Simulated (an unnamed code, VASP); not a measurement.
CdS: VASP beside the unnamed code

```
Cd S
1.0
     4.13700    0.00000    0.00000
    -2.06850    3.58275    0.00000
     0.00000    0.00000    6.71600
Cd S
2 2
Direct
  0.33333 0.66667 0.00000
  0.66667 0.33333 0.50000
  0.33333 0.66667 0.37700
  0.66667 0.33333 0.87700
```

Alike in both runs: task single point; functional LDA; k mesh 6 × 6 × 4; occupations gaussian, width 0.1 eV; no spin polarisation.

```csv
,VASP,unnamed code
version,VASP 6.6.1,unnamed code
potentials or method,"VASP PAW LDA potentials, release 64 (Cd, S), cutoff 500 eV","scalar-relativistic, plane waves, PAW"
valence electrons in the cell,36,52
```

|  | VASP | unnamed code | unnamed code less VASP |
| --- | --- | --- | --- |
| gap on the k mesh at the Fermi level (eV) | 0.96 | 0.94 | -0.027 |
| least direct gap on the mesh (eV) | 0.96 | 0.94 | -0.027 |
| pressure (GPa) | -2.2 | -2.6 | -0.43 |
| traceless stress, the component that is largest in VASP (GPa) | 0.10 | 0.10 | +0.001 |

LDA's correlation is that of Perdew and Zunger in VASP and of Perdew and Wang (1992) in the unnamed code. VASP's potentials hold 36 valence electrons a cell and the unnamed code's 52, so a difference there can come from the potentials and not from the codes.

Cost of the runs:

- unnamed code: 0.78 s of wall time on 4 threads of an Intel Xeon 6975P-C (Granite Rapids), started by `dft run input.yaml --threads 4 --pin off --max-ram 10240MiB --backend cpu --events-out ev --progress --plain --runs-dir out`.

Each run was timed once on a host shared with other jobs, which can slow it. A time includes anything else that the run computed. The unnamed code was a development build.
